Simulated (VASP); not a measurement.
# GeB2Ru3 in VASP: single point with r2SCAN

Aim: the single point of GeB2Ru3 with r2SCAN.

Everything below comes from runs of VASP 6.6.1. Logs are shortened: lines on timing, memory, paths and dates and some standing lists are left out, and cuts for length are marked.

## Step 1: The cell of the first run

The typed cell holds 6 atoms: a = 5.048 Å, b = 5.048 Å, c = 3.159 Å, α = 90.00°, β = 90.00°, γ = 60.00°.

## Step 2: Single point, r2SCAN

The input, POSCAR:

```
GeB2Ru3
1.0
    2.5240590000      4.3717970000      0.0000000000
   -2.5240590000      4.3717970000      0.0000000000
    0.0000000000      0.0000000000      3.1588370000
Ge Ru B
1 3 2
Direct
    0.0000000000      0.0000000000      0.0000000000
    0.5000000000      0.5000000000      0.5000000000
    0.5000000000      0.0000000000      0.5000000000
    0.0000000000      0.5000000000      0.5000000000
    0.3333000000      0.3334000000      0.0000000000
    0.6666000000      0.6667000000      0.0000000000
```

The input, INCAR.step1:

```
ALGO = Normal
EDIFF = 1E-5
ENCUT = 550
GGA = PE
GGA_COMPAT = F
ISMEAR = -1
LASPH = T
LCHARG = F
LREAL = F
LWAVE = T
NBANDS = 40
NELM = 120
PREC = Accurate
SIGMA = 0.1
```

The input, INCAR.step2:

```
ALGO = Normal
EDIFF = 1E-6
ENCUT = 550
GGA_COMPAT = F
ISIF = 2
ISMEAR = -1
ISTART = 1
LASPH = T
LCHARG = F
LMIXTAU = T
LREAL = F
LWAVE = F
METAGGA = R2SCAN
NBANDS = 40
NELM = 120
PREC = Accurate
SIGMA = 0.1
```

The input, KPOINTS:

```
k-points
0
Gamma
  4 4 6
```

Potentials or basis: VASP PAW PBE potentials, release 64 (Ge_d, Ru_pv, B).

The run is started by

```
> cat potpaw_PBE.64/Ge_d/POTCAR potpaw_PBE.64/Ru_pv/POTCAR potpaw_PBE.64/B/POTCAR > POTCAR
> cp INCAR.step1 INCAR
> mpirun -np 1 vasp_std > vasp.out
> cp INCAR.step2 INCAR
> mpirun -np 1 vasp_std > vasp.out
```

OUTCAR:

```text
EDIFF = 1E-6
   ENCUT = 550
   ISIF = 2
   ISMEAR = -1
   ISTART = 1
   LASPH = T
   LREAL = F
   METAGGA = R2SCAN
   NELM = 120
   PREC = Accurate

 ion  position               nearest neighbor table
   1  0.000  0.000  0.000-   3 2.98   4 2.98   3 2.98   4 2.98   4 2.98   4 2.98   3 2.98   3 2.98
                             2 2.98   2 2.98   2 2.98   2 2.98
   2  0.500  0.500  0.500-   5 2.15   6 2.15   5 2.15   6 2.15   3 2.52   4 2.52   3 2.52   4 2.52
                             1 2.98   1 2.98   1 2.98   1 2.98
   3  0.500  0.000  0.500-   6 2.15   6 2.15   5 2.15   5 2.15   2 2.52   2 2.52   4 2.52   4 2.52
                             1 2.98   1 2.98   1 2.98   1 2.98
   4  0.000  0.500  0.500-   5 2.15   5 2.15   6 2.15   6 2.15   2 2.52   2 2.52   3 2.52   3 2.52
                             1 2.98   1 2.98   1 2.98   1 2.98
   5  0.333  0.333  0.000-   2 2.15   2 2.15   4 2.15   4 2.15   3 2.15   3 2.15
   6  0.667  0.667  0.000-   2 2.15   2 2.15   3 2.15   3 2.15   4 2.15   4 2.15

  LATTYP: Found a hexagonal cell.
 ALAT       =     5.0481167622
 C/A-ratio  =     0.6257456293

  Lattice vectors:

 A1 = (   2.5240590000,  -4.3717970000,   0.0000000000)
 A2 = (   2.5240590000,   4.3717970000,   0.0000000000)
 A3 = (   0.0000000000,   0.0000000000,   3.1588370000)

Analysis of symmetry for initial positions (statically):
=====================================================================
 Subroutine PRICEL returns:
 Original cell was already a primitive cell.

 Routine SETGRP: Setting up the symmetry group for a
 hexagonal supercell.

 Subroutine GETGRP returns: Found  4 space group operations
 (whereof  4 operations were pure point group operations)
 out of a pool of 24 trial point group operations.

The static configuration has the point symmetry C_2v.

Analysis of symmetry for dynamics (positions and initial velocities):
=====================================================================
 Subroutine PRICEL returns:
 Original cell was already a primitive cell.

 Routine SETGRP: Setting up the symmetry group for a
 hexagonal supercell.

 Subroutine GETGRP returns: Found  4 space group operations
 (whereof  4 operations were pure point group operations)
 out of a pool of 24 trial point group operations.

The dynamic configuration has the point symmetry C_2v.

 Subroutine INISYM returns: Found  4 space group operations
 (whereof  4 operations are pure point group operations),
 and found     1 'primitive' translations

----------------------------------------------------------------------------------------

                                     Primitive cell

  volume of cell :      69.7135

  direct lattice vectors                    reciprocal lattice vectors
     2.524059000  4.371797000  0.000000000     0.198093626  0.114369446  0.000000000
    -2.524059000  4.371797000  0.000000000    -0.198093626  0.114369446  0.000000000
     0.000000000  0.000000000  3.158837000     0.000000000  0.000000000  0.316572207

  length of vectors
     5.048116762  5.048116762  3.158837000     0.228738835  0.228738835  0.316572207

  position of ions in fractional coordinates (direct lattice)
     0.000000000  0.000000000  0.000000000
     0.500000000  0.500000000  0.500000000
     0.500000000  0.000000000  0.500000000
     0.000000000  0.500000000  0.500000000
     0.333300000  0.333400000  0.000000000
     0.666600000  0.666700000  0.000000000

  ion indices of the primitive-cell ions
   primitive index   ion index
                 1           1
                 2           2
                 3           3
                 4           4
                 5           5
                 6           6

----------------------------------------------------------------------------------------

 KPOINTS: k-points

Automatic generation of k-mesh.
 Grid dimensions read from file:
 generate k-points for:    4    4    6

 Generating k-lattice:

  Cartesian coordinates                     Fractional coordinates (reciprocal lattice)
     0.049523407  0.028592361  0.000000000     0.250000000  0.000000000  0.000000000
    -0.049523407  0.028592361  0.000000000     0.000000000  0.250000000  0.000000000
     0.000000000  0.000000000  0.052762034     0.000000000  0.000000000  0.166666667

  Length of vectors
     0.057184709  0.057184709  0.052762034

  Shift w.r.t. Gamma in fractional coordinates (k-lattice)
     0.000000000  0.000000000  0.000000000

 Subroutine IBZKPT returns following result:
 ===========================================

 Found     28 irreducible k-points:

 Following reciprocal coordinates:
            Coordinates               Weight
  0.000000  0.000000  0.000000      1.000000
  0.250000  0.000000  0.000000      4.000000
  0.250000  0.250000  0.000000      2.000000
  0.500000  0.000000  0.000000      2.000000
  0.500000  0.500000  0.000000      1.000000
  0.500000  0.250000  0.000000      4.000000
[... 16 lines left out ...]
  0.250000  0.000000  0.500000      4.000000
  0.250000  0.250000  0.500000      2.000000
 [... further k-points ...]
   k-points           NKPTS =     28   k-points in BZ     NKDIM =     28   number of bands    NBANDS=     40
   number of dos      NEDOS =    301   number of ions     NIONS =      6
   total plane-waves  NPLWV =  38400
   dimension x,y,z NGX =    40 NGY =   40 NGZ =   24
   dimension x,y,z NGXF=    80 NGYF=   80 NGZF=   48
   ions per type =               1   3   2
   NGX,Y,Z   is equivalent  to a cutoff of  13.17, 13.17, 12.63 a.u.
   NGXF,Y,Z  is equivalent  to a cutoff of  26.35, 26.35, 25.26 a.u.
 SYSTEM =  unknown system
   PREC   = accura    normal or accurate (medium, high low for compatibility)
   ISTART =      1    job   : 0-new  1-cont  2-samecut
   ICHARG =      0    charge: 1-file 2-atom 10-const
   ISPIN  =      1    spin polarized calculation?
   LNONCOLLINEAR =      F non collinear calculations
   LSORBIT =      F    spin-orbit coupling
   LASPH  =      T    aspherical Exc in radial PAW
   ENCUT  =  550.0 eV  40.42 Ry    6.36 a.u.   9.65  9.65  6.04*2*pi/ulx,y,z
   NELM   =    120;   NELMIN=  2; NELMDL=  0     # of ELM steps
   EDIFF  = 0.1E-05   stopping-criterion for ELM
   LREAL  =      F    real-space projection
   EDIFFG = 0.1E-04   stopping-criterion for IOM
   NSW    =      0    number of steps for IOM
   IBRION =     -1    ionic relax: 0-MD 1-quasi-New 2-CG
   NFREE  =      0    steps in history (QN), initial steepest desc. (CG)
   ISIF   =      2    stress and relaxation
   ISYM   =      2    0-nonsym 1-usesym 2-fastsym
   POTIM  = 0.5000    time-step for ionic-motion
   TEBEG  =    0.0;   TEEND  =   0.0 temperature during run
   PSTRESS=    0.0 pullay stress
   NELECT =      62.0000    total number of electrons
   NUPDOWN=      -1.0000    fix difference up-down
   EMIN   =  10.00;   EMAX   =-10.00  energy-range for DOS
   EFERMI =   0.00;   METHOD = LEGACY
   ISMEAR =    -1;   SIGMA  =   0.10  broadening in eV -4-tet -1-fermi 0-gaus
   EFERMI_NEDOS =   21; number of points for ismear=-14 and -15
   IALGO  =     38    algorithm
   IMIX   =      4    mixing-type and parameters
     AMIX     =   0.40;   BMIX     =  1.00
     AMIX_MAG =   1.60;   BMIX_MAG =  1.00
  volume/ion in A,a.u.               =      11.62        78.41
  Fermi-wavevector in a.u.,A,eV,Ry     =   1.574345  2.975080 33.722873  2.478561
  Thomas-Fermi vector in A             =   2.675493
   LORBIT       =      0    0 simple, 1 ext, 2 COOP (PROOUT), +10 PAW based schemes
   METAGGA = R2SCAN    functional components
   LHFCALC =     F    Hartree Fock is set to
   AEXX    =    0.0000 exact exchange contribution
   IVDW    =     0    specifies the selected vdW correction
   LEPSILON=     F    determine dielectric tensor
   LRPA    =     F    only Hartree local field effects (RPA)
 non-spin polarized calculation
  energy-cutoff  :      550.00
  volume of cell :       69.71
 maximum number of plane-waves:      2077
 NGX is ok and might be reduce to    40

 number of electron      62.0000017 magnetization

 Free energy of the ion-electron system (eV)
  ---------------------------------------------------
  ext. energy  EPLUGINS =         0.00000000
  ---------------------------------------------------
  free energy    TOTEN  =      -102.29833338 eV

  energy without entropy =     -102.13284831  energy(sigma->0) =     -102.21559085

 E-fermi :  10.7135     XC(G=0): -14.4814

 val. band max:       10.7065579668   @ k =   0.2500   0.2500   0.1667
 cond. band min:      10.7224742829   @ k =  -0.2500   0.2500   0.3333
 fundamental gap:      0.0159163161
 Fermi energy:        10.7134546899

 k-point     1 :       0.0000    0.0000    0.0000
  band No.  band energies     occupation
      1     -34.6338      2.00000
      2     -33.7310      2.00000
      3     -33.7310      2.00000
      4     -33.4153      2.00000
      5     -33.2072      2.00000
      6     -33.2072      2.00000
[... 32 lines left out ...]
     39      16.3326      0.00000
     40      16.3328      0.00000

 k-point     2 :       0.2500    0.0000    0.0000
  band No.  band energies     occupation
      1     -34.4815      2.00000
      2     -33.7453      2.00000
      3     -33.6286      2.00000
      4     -33.3892      2.00000
      5     -33.2341      2.00000
      6     -33.2073      2.00000
[... 32 lines left out ...]
     39      16.3555      0.00000
     40      16.8380      0.00000

 k-point     3 :       0.2500    0.2500    0.0000
  band No.  band energies     occupation
      1     -34.4815      2.00000
      2     -33.7454      2.00000
      3     -33.6286      2.00000
      4     -33.3892      2.00000
      5     -33.2341      2.00000
      6     -33.2073      2.00000
[... 853 lines left out ...]
  band No.  band energies     occupation
      1     -34.4646      2.00000
      2     -33.7280      2.00000
      3     -33.6117      2.00000
      4     -33.5404      2.00000
      5     -33.3705      2.00000
      6     -33.3411      2.00000
[... 32 lines left out ...]
     39      16.6183      0.00000
     40      18.2431      0.00000

 k-point    24 :       0.2500    0.2500    0.5000
  band No.  band energies     occupation
      1     -34.4646      2.00000
      2     -33.7280      2.00000
      3     -33.6117      2.00000
      4     -33.5404      2.00000
      5     -33.3705      2.00000
      6     -33.3410      2.00000
[... 32 lines left out ...]
     39      16.6183      0.00000
     40      18.2433      0.00000

 [... further k-points ...]

------------------------ aborting loop because EDIFF is reached ----------------------------------------

  FORCE on cell =-STRESS in cart. coord.  units (eV):
  Direction    XX          YY          ZZ          XY          YZ          ZX
  --------------------------------------------------------------------------------------
  -------------------------------------------------------------------------------------
  Total       15.2875876     15.2929708      0.8901071      0.0000000      0.0000000      0.0000000
  in kB      351.3442403    351.4679601     20.4567264      0.0000000      0.0000000      0.0000000
  external PRESSURE =     241.0896423 kB  Pullay stress =       0.0000000 kB

 VOLUME and BASIS-vectors are now :
 -----------------------------------------------------------------------------
  energy-cutoff  :      550.00
  volume of cell :       69.71
      direct lattice vectors                 reciprocal lattice vectors
     2.524059000  4.371797000  0.000000000     0.198093626  0.114369446  0.000000000
    -2.524059000  4.371797000  0.000000000    -0.198093626  0.114369446  0.000000000
     0.000000000  0.000000000  3.158837000     0.000000000  0.000000000  0.316572207

 POSITION                                       TOTAL-FORCE (eV/Angst)
 -----------------------------------------------------------------------------------
      0.00000      0.00000      0.00000        -0.000142     -0.000000      0.000000
      0.00000      4.37180      1.57942         0.001435     -0.000000      0.000000
      1.26203      2.18590      1.57942        -0.000949      0.001377      0.000000
     -1.26203      2.18590      1.57942        -0.000949     -0.001377      0.000000
     -0.00025      2.91468      0.00000         0.000302     -0.001161      0.000000
     -0.00025      5.82892      0.00000         0.000302      0.001161      0.000000
 -----------------------------------------------------------------------------------
    total drift:                               -0.000002      0.000000     -0.000000

  FREE ENERGIE OF THE ION-ELECTRON SYSTEM (eV)
  ---------------------------------------------------
  free  energy   TOTEN  =      -102.2983333781 eV

  energy  without entropy=     -102.1328483136  energy(sigma->0) =     -102.21559085
```

Run time: 6.5 min. Hardware: 1 thread of Intel Xeon (Emerald Rapids), shared host; peak memory 0.25 GiB.

Results:

- Free energy: -102.2983 eV
- Pressure: 24.1 GPa
- Band gap on the k mesh: zero (bands 31 and 32 overlap by 0.32 eV)

Stress tensor (GPa, compression positive):
```
35.13  0.00  0.00
 0.00 35.15  0.00
 0.00  0.00  2.05
```

Caveat: the stress differs along the axes, from 2 to 35 GPa; the PAW data sets were made with another functional, which shifts forces and pressure a little.
